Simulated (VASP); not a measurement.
# Zr2N (P1) in VASP: single point with r2SCAN

Aim: the single point of Zr2N with r2SCAN.

Everything below comes from runs of VASP 6.6.1. Logs are shortened: lines on timing, memory, paths and dates and some standing lists are left out, and cuts for length are marked.

## Step 1: The cell of the first run

The typed cell holds 6 atoms: a = 5.412 Å, b = 5.369 Å, c = 3.332 Å, α = 89.64°, β = 90.22°, γ = 88.64°.

## Step 2: Single point, r2SCAN

File POSCAR:

```
Zr2N
1.0
    5.4116920015      0.0641810053     -0.0105989888
    0.0641810053      5.3685145407      0.0170933839
   -0.0064768525      0.0104454613      3.3323188630
Zr N
4 2
Direct
    0.3053222183      0.2989288023      0.0078890123
    0.7103364472      0.6874281378     -0.0024307968
    0.8029136314      0.2149180654      0.5113314201
    0.2067698786      0.7950469328      0.4891571630
    0.0011679288      0.0049348488     -0.0003489199
    0.5006021249      0.5102645533      0.5057727432
```

File INCAR.step1:

```
SYSTEM = Zr2N
  ALGO = Normal
  EDIFF = 1E-4
  ENCUT = 520
  GGA = PE
  ISMEAR = 0
  LASPH = .True.
  LCHARG = .False.
  LREAL = .False.
  LWAVE = .True.
  NBANDS = 38
  NELM = 100
  PREC = Accurate
  SIGMA = 0.1
```

File INCAR.step2:

```
SYSTEM = Zr2N
  ALGO = Normal
  EDIFF = 1E-7
  ENCUT = 520
  ISIF = 2
  ISMEAR = 0
  ISTART = 1
  LASPH = .True.
  LCHARG = .False.
  LMIXTAU = .True.
  LREAL = .False.
  LWAVE = .False.
  METAGGA = R2SCAN
  NBANDS = 38
  NELM = 100
  PREC = Accurate
  SIGMA = 0.1
```

File KPOINTS:

```
k-points
0
Gamma
  4 4 6
  0 0 0
```

Potentials or basis: VASP PAW PBE potentials, release 64 (Zr_sv, N).

On the command line:

```sh
$ cat potpaw_PBE.64/Zr_sv/POTCAR potpaw_PBE.64/N/POTCAR > POTCAR
$ cp INCAR.step1 INCAR
$ mpirun -np 1 vasp_std > vasp.out
$ cp INCAR.step2 INCAR
$ mpirun -np 1 vasp_std > vasp.out
```

OUTCAR:

```text
SYSTEM = Zr2N
   EDIFF = 1E-7
   ENCUT = 520
   ISIF = 2
   ISMEAR = 0
   ISTART = 1
   LASPH = .True.
   LREAL = .False.
   METAGGA = R2SCAN
   NELM = 100
   PREC = Accurate

 ion  position               nearest neighbor table
   1  0.305  0.299  0.008-   6 2.29   6 2.29   5 2.31   2 3.06   4 3.15   3 3.19   3 3.19   4 3.19
                             4 3.20   3 3.22   3 3.24   4 3.27   2 3.79
   2  0.710  0.687  0.998-   6 2.22   6 2.26   5 2.35   3 3.05   1 3.06   3 3.08   4 3.21   4 3.23
                             4 3.24   4 3.24   3 3.30   3 3.37   1 3.79
   3  0.803  0.215  0.511-   5 2.23   6 2.25   5 2.30   2 3.05   2 3.08   4 3.10   1 3.19   1 3.19
                             1 3.22   1 3.24   2 3.30   2 3.37   4 3.85
   4  0.207  0.795  0.489-   6 2.18   5 2.25   5 2.32   3 3.10   1 3.15   1 3.19   1 3.20   2 3.21
                             2 3.23   2 3.24   2 3.24   1 3.27   3 3.85
   5  0.001  0.005  1.000-   3 2.23   4 2.25   3 2.30   1 2.31   4 2.32   2 2.35
   6  0.501  0.510  0.506-   4 2.18   2 2.22   3 2.25   2 2.26   1 2.29   1 2.29

  LATTYP: Found a triclinic cell.
 ALAT       =     5.3689253821
 B/A-ratio  =     1.4367094724
 C/A-ratio  =     0.6206719765
 COS(alpha) =     0.0016698366
 COS(beta)  =     0.0062948376
 COS(gamma) =     0.7127372417

  Lattice vectors:

 A1 = (  -0.0641810053,  -5.3685145407,  -0.0170933839)
 A2 = (  -5.4758730068,  -5.4326955460,  -0.0064943951)
 A3 = (   0.0064768525,  -0.0104454613,  -3.3323188630)

Analysis of symmetry for initial positions (statically):
=====================================================================
 Subroutine PRICEL returns:
 Original cell was already a primitive cell.

 Routine SETGRP: Setting up the symmetry group for a
 triclinic supercell.

 Subroutine GETGRP returns: Found  1 space group operations
 (whereof  1 operations were pure point group operations)
 out of a pool of  2 trial point group operations.

The static configuration has the point symmetry C_1 .

Analysis of symmetry for dynamics (positions and initial velocities):
=====================================================================
 Subroutine PRICEL returns:
 Original cell was already a primitive cell.

 Routine SETGRP: Setting up the symmetry group for a
 triclinic supercell.

 Subroutine GETGRP returns: Found  1 space group operations
 (whereof  1 operations were pure point group operations)
 out of a pool of  2 trial point group operations.

The dynamic configuration has the point symmetry C_1 .

 Subroutine INISYM returns: Found  1 space group operations
 (whereof  1 operations are pure point group operations),
 and found     1 'primitive' translations

----------------------------------------------------------------------------------------

                                     Primitive cell

  volume of cell :      96.7979

  direct lattice vectors                    reciprocal lattice vectors
     5.411692001  0.064181005 -0.010598989     0.184812025 -0.002210608  0.000366139
     0.064181005  5.368514541  0.017093384    -0.002210608  0.186299567 -0.000588270
    -0.006476852  0.010445461  3.332318863     0.000599165 -0.000962669  0.300095512

  length of vectors
     5.412082950  5.368925382  3.332341528     0.184825609  0.186313611  0.300097654

  position of ions in fractional coordinates (direct lattice)
     0.305322218  0.298928802  0.007889012
     0.710336447  0.687428138  0.997569203
     0.802913631  0.214918065  0.511331420
     0.206769879  0.795046933  0.489157163
     0.001167929  0.004934849  0.999651080
     0.500602125  0.510264553  0.505772743

  ion indices of the primitive-cell ions
   primitive index   ion index
                 1           1
                 2           2
                 3           3
                 4           4
                 5           5
                 6           6

----------------------------------------------------------------------------------------

 KPOINTS: k-points

Automatic generation of k-mesh.
 Grid dimensions read from file:
 generate k-points for:    4    4    6

 Generating k-lattice:

  Cartesian coordinates                     Fractional coordinates (reciprocal lattice)
     0.046203006 -0.000552652  0.000091535     0.250000000 -0.000000000  0.000000000
    -0.000552652  0.046574892 -0.000147067    -0.000000000  0.250000000  0.000000000
     0.000099861 -0.000160445  0.050015919     0.000000000  0.000000000  0.166666667

  Length of vectors
     0.046206402  0.046578403  0.050016276

  Shift w.r.t. Gamma in fractional coordinates (k-lattice)
     0.000000000  0.000000000  0.000000000

 Subroutine IBZKPT returns following result:
 ===========================================

 Found     52 irreducible k-points:

 Following reciprocal coordinates:
            Coordinates               Weight
  0.000000  0.000000  0.000000      1.000000
  0.250000  0.000000  0.000000      2.000000
  0.500000  0.000000  0.000000      1.000000
 -0.000000  0.250000 -0.000000      2.000000
  0.250000  0.250000  0.000000      2.000000
  0.500000  0.250000  0.000000      2.000000
[... 16 lines left out ...]
 -0.000000 -0.250000  0.166667      2.000000
  0.250000 -0.250000  0.166667      2.000000
 [... further k-points ...]
   k-points           NKPTS =     52   k-points in BZ     NKDIM =     52   number of bands    NBANDS=     38
   number of dos      NEDOS =    301   number of ions     NIONS =      6
   total plane-waves  NPLWV =  44800
   dimension x,y,z NGX =    40 NGY =   40 NGZ =   28
   dimension x,y,z NGXF=    80 NGYF=   80 NGZF=   56
   ions per type =               4   2
   NGX,Y,Z   is equivalent  to a cutoff of  12.29, 12.39, 13.97 a.u.
   NGXF,Y,Z  is equivalent  to a cutoff of  24.57, 24.77, 27.94 a.u.
 SYSTEM =  Zr2N
   PREC   = accura    normal or accurate (medium, high low for compatibility)
   ISTART =      1    job   : 0-new  1-cont  2-samecut
   ICHARG =      0    charge: 1-file 2-atom 10-const
   ISPIN  =      1    spin polarized calculation?
   LNONCOLLINEAR =      F non collinear calculations
   LSORBIT =      F    spin-orbit coupling
   LASPH  =      T    aspherical Exc in radial PAW
   ENCUT  =  520.0 eV  38.22 Ry    6.18 a.u.  10.06  9.98  6.20*2*pi/ulx,y,z
   NELM   =    100;   NELMIN=  2; NELMDL=  0     # of ELM steps
   EDIFF  = 0.1E-06   stopping-criterion for ELM
   LREAL  =      F    real-space projection
   EDIFFG = 0.1E-05   stopping-criterion for IOM
   NSW    =      0    number of steps for IOM
   IBRION =     -1    ionic relax: 0-MD 1-quasi-New 2-CG
   NFREE  =      0    steps in history (QN), initial steepest desc. (CG)
   ISIF   =      2    stress and relaxation
   ISYM   =      2    0-nonsym 1-usesym 2-fastsym
   POTIM  = 0.5000    time-step for ionic-motion
   TEBEG  =    0.0;   TEEND  =   0.0 temperature during run
   PSTRESS=    0.0 pullay stress
   NELECT =      58.0000    total number of electrons
   NUPDOWN=      -1.0000    fix difference up-down
   EMIN   =  10.00;   EMAX   =-10.00  energy-range for DOS
   EFERMI =   0.00;   METHOD = LEGACY
   ISMEAR =     0;   SIGMA  =   0.10  broadening in eV -4-tet -1-fermi 0-gaus
   EFERMI_NEDOS =   21; number of points for ismear=-14 and -15
   IALGO  =     38    algorithm
   IMIX   =      4    mixing-type and parameters
     AMIX     =   0.40;   BMIX     =  1.00
     AMIX_MAG =   1.60;   BMIX_MAG =  1.00
  volume/ion in A,a.u.               =      16.13       108.87
  Fermi-wavevector in a.u.,A,eV,Ry     =   1.380158  2.608120 25.916866  1.904836
  Thomas-Fermi vector in A             =   2.505061
   LORBIT       =      0    0 simple, 1 ext, 2 COOP (PROOUT), +10 PAW based schemes
   METAGGA = R2SCAN    functional components
   LHFCALC =     F    Hartree Fock is set to
   AEXX    =    0.0000 exact exchange contribution
   IVDW    =     0    specifies the selected vdW correction
   LEPSILON=     F    determine dielectric tensor
   LRPA    =     F    only Hartree local field effects (RPA)
 non-spin polarized calculation
 Gauss-broadening in eV      SIGMA  =   0.10
  energy-cutoff  :      520.00
  volume of cell :       96.80
 maximum number of plane-waves:      2628
   NGX = 21   NGY = 19   NGZ = 13

 number of electron      58.0000000 magnetization

 Free energy of the ion-electron system (eV)
  ---------------------------------------------------
  ext. energy  EPLUGINS =         0.00000000
  ---------------------------------------------------
  free energy    TOTEN  =      -117.55808627 eV

  energy without entropy =     -117.54296675  energy(sigma->0) =     -117.55052651

 E-fermi :   9.7431     XC(G=0): -12.5470

 val. band max:        9.7235333543   @ k =   0.5000  -0.2500   0.3333
 cond. band min:       9.7482218572   @ k =  -0.2500  -0.2500   0.3333
 fundamental gap:      0.0246885029
 Fermi energy:         9.7430618197

 k-point     1 :       0.0000    0.0000    0.0000
  band No.  band energies     occupation
      1     -40.7034      2.00000
      2     -40.5645      2.00000
      3     -40.5296      2.00000
      4     -40.4811      2.00000
      5     -18.9511      2.00000
      6     -18.3393      2.00000
[... 30 lines left out ...]
     37      12.9444      0.00000
     38      12.9766      0.00000

 k-point     2 :       0.2500    0.0000    0.0000
  band No.  band energies     occupation
      1     -40.6840      2.00000
      2     -40.5827      2.00000
      3     -40.5271      2.00000
      4     -40.4854      2.00000
      5     -18.8482      2.00000
      6     -18.3722      2.00000
[... 30 lines left out ...]
     37      13.0004      0.00000
     38      13.5138      0.00000

 k-point     3 :       0.5000    0.0000    0.0000
  band No.  band energies     occupation
      1     -40.6445      2.00000
      2     -40.6238      2.00000
      3     -40.5171      2.00000
      4     -40.4943      2.00000
      5     -18.6292      2.00000
      6     -18.5918      2.00000
[... 30 lines left out ...]
     37      13.3215      0.00000
     38      13.4971      0.00000

 k-point     4 :      -0.0000    0.2500   -0.0000
  band No.  band energies     occupation
      1     -40.6843      2.00000
      2     -40.5725      2.00000
      3     -40.5386      2.00000
      4     -40.4838      2.00000
      5     -18.8463      2.00000
      6     -18.3443      2.00000
[... 30 lines left out ...]
     37      12.8916      0.00000
     38      13.5449      0.00000
[... 703 lines left out ...]
      4     -40.4990      2.00000
      5     -18.5719      2.00000
      6     -18.4656      2.00000
[... 30 lines left out ...]
     37      13.5194      0.00000
     38      13.9419      0.00000

 k-point    23 :      -0.0000   -0.2500    0.1667
  band No.  band energies     occupation
      1     -40.6637      2.00000
      2     -40.5637      2.00000
      3     -40.5309      2.00000
      4     -40.4866      2.00000
      5     -18.7753      2.00000
      6     -18.2952      2.00000
[... 30 lines left out ...]
     37      13.1470      0.00000
     38      14.1408      0.00000

 k-point    24 :       0.2500   -0.2500    0.1667
  band No.  band energies     occupation
      1     -40.6474      2.00000
      2     -40.5628      2.00000
      3     -40.5462      2.00000
      4     -40.4887      2.00000
      5     -18.6748      2.00000
      6     -18.4065      2.00000
[... 30 lines left out ...]
     37      13.5401      0.00000
     38      14.0633      0.00000

 [... further k-points ...]
[... 5 lines left out ...]
  --------------------------------------------------------------------------------------
  -------------------------------------------------------------------------------------
  Total        0.9747745      1.9772144     -1.1939569     -2.0971363     -0.4311224      0.4608130
  in kB       16.1342433     32.7263989    -19.7621007    -34.7113186     -7.1358396      7.6272709
  external PRESSURE =       9.6995138 kB  Pullay stress =       0.0000000 kB

 VOLUME and BASIS-vectors are now :
 -----------------------------------------------------------------------------
  energy-cutoff  :      520.00
  volume of cell :       96.80
      direct lattice vectors                 reciprocal lattice vectors
     5.411692001  0.064181005 -0.010598989     0.184812025 -0.002210608  0.000366139
     0.064181005  5.368514541  0.017093384    -0.002210608  0.186299567 -0.000588270
    -0.006476852  0.010445461  3.332318863     0.000599165 -0.000962669  0.300095512

 POSITION                                       TOTAL-FORCE (eV/Angst)
 -----------------------------------------------------------------------------------
      1.67144      1.62448      0.02816        -0.497267     -0.367825     -0.175249
      3.88178      3.74648      3.32844         0.166825      1.729935      0.180496
      4.35560      1.21066      1.69908         0.103836     -0.964399     -0.307739
      1.16683      4.28660      1.64143        -0.256730      0.545096      0.444925
      0.00016      0.03701      3.33123         0.187154     -0.314923      0.050979
      2.73858      2.77677      1.68881         0.296182     -0.627884     -0.193413
 -----------------------------------------------------------------------------------
    total drift:                                0.001066      0.001238      0.000084

  FREE ENERGIE OF THE ION-ELECTRON SYSTEM (eV)
  ---------------------------------------------------
  free  energy   TOTEN  =      -117.5580862664 eV

  energy  without entropy=     -117.5429667538  energy(sigma->0) =     -117.55052651
```

Wall time 7 min (1 thread of Intel Xeon 6975P-C (Granite Rapids), shared host); peak memory 0.3 GiB.

Results:

```yaml
Free_energy: -117.5581 eV
Pressure: 1.0 GPa
Largest_force: 1.747 eV/Å
Band_gap_on_the_k_mesh: zero (band 29 reaches 11.10 eV, above the bottom of band 30 at 8.76 eV)
```

Forces on the atoms (eV/Å):
```
Zr  -0.497 -0.368 -0.175
Zr   0.167  1.730  0.180
Zr   0.104 -0.964 -0.308
Zr  -0.257  0.545  0.445
N    0.187 -0.315  0.051
N    0.296 -0.628 -0.193
```

Caveat: the PAW data sets were made with another functional, which shifts forces and pressure a little.
